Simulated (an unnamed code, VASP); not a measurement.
**NiO2: VASP beside the unnamed code**

```
CELL_PARAMETERS angstrom
2.85367 0.00000 0.00000
-1.42684 2.47135 0.00000
0.00000 0.00000 4.70885
ATOMIC_POSITIONS crystal
Ni 0.00000 0.00000 0.50000
O 0.33333 0.66667 0.29396
O 0.66667 0.33333 0.70604
```

Alike in both runs: task single point; functional PBEsol; k mesh 11 × 11 × 6; occupations fermi-dirac, width 0.05 eV; collinear spin.

```csv
,VASP,unnamed code
version,VASP 6.6.1,unnamed code
potentials or method,"VASP PAW PBE potentials, release 64 (Ni_sv_GW, O)",unnamed-code PAW
plane-wave cutoff (eV),700,420
valence electrons in the cell,30,30
```

The unnamed code gave:

- gap on the k mesh at the Fermi level (eV): 0.83
- least direct gap on the mesh (eV): 1.06
- pressure (GPa): -13.9
- traceless stress, the component that is largest in VASP (GPa): 3.18
- rms of the force components (eV/Å): 0.545
- net moment per atom (μB): 0.00

Q: What did VASP give for the same quantities?

A: gap on the k mesh at the Fermi level (eV): 0.82; least direct gap on the mesh (eV): 1.06; pressure (GPa): -14.2; traceless stress, the component that is largest in VASP (GPa): 2.85; rms of the force components (eV/Å): 0.530; net moment per atom (μB): 0.00.

VASP's potentials were made for PBE, not for PBEsol. Atom by atom the forces differ by 0.015 eV/Å (rms over components). With one functional, cell and mesh, what is left measures potentials, basis and numerics.

Noted on the unnamed code's run: odd divisions of the mesh miss points on the zone boundary, where band edges often lie, so the gap on the mesh can be too wide.

Run times:

- unnamed code: 4.2 s of wall time on 2 threads of an Arm Neoverse V2, started by `dft run input.yaml --threads 2 --pin off --max-ram 5632MiB --backend cpu --events-out ev --progress --plain --runs-dir out`.

Each time is that of a single run on a shared host, so it is rough. A time includes anything else that the run computed. The unnamed code was a development build. These times show the scale of the cost.
